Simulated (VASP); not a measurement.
**As: single point with PBE**

Crystal: As.

```xyz
2
Lattice="3.6838 0.0000 0.0000 -1.8419 3.1903 0.0000 0.0000 0.0000 3.5580" Properties=species:S:1:pos:R:3 pbc="T T T"
As    1.8419    1.0634    0.8895
As    0.0000    2.1269    2.6685
```

This isn't the form of As at room conditions, which is rhombohedral.

```yaml
Program: VASP 6.6.1
Task: single point
Functional: PBE
Potentials_or_basis: VASP PAW PBE potentials, release 64 (As)
Cutoff: 500 eV
k_mesh: 6 × 6 × 6
Occupations: gaussian, width 0.1 eV
Spin: no spin polarisation
Dipole_correction: no
Further_INCAR_settings: ALGO = Normal; EDIFF = 1e-06; NBANDS = 12
```

| Property | Result |
| --- | --- |
| Pressure | 0.2 GPa |
| Band gap on the k mesh | zero (bands 5 and 6 overlap by 3.62 eV) |

Stress tensor (GPa, compression positive):
```
0.12 0.00 0.00
0.00 0.12 0.00
0.00 0.00 0.23
```

Levels at points of the mesh, in eV from the Fermi level:
```tsv
k point	band 1	band 2	band 3	band 4	band 5	band 6	band 7	band 8	band 9	band 10
(0.00, 0.00, 0.00)	-14.49	-5.85	-2.87	-1.28	-1.28	2.43	2.43	4.11	6.62	7.48
(0.50, 0.00, 0.00)	-12.19	-10.20	-3.13	-2.21	-0.61	1.67	2.19	4.40	5.43	10.90
(0.00, 0.00, 0.50)	-11.74	-11.74	1.03	1.03	1.03	1.03	1.28	1.28	8.11	8.11
(0.50, 0.00, 0.50)	-10.08	-10.08	-5.55	-5.55	-0.29	-0.29	2.61	2.61	11.47	11.47
```

It took 7.8 s on 1 thread of AMD EPYC 7R13 Processor (Zen 3), with other jobs on the host, peak memory 0.12 GiB.
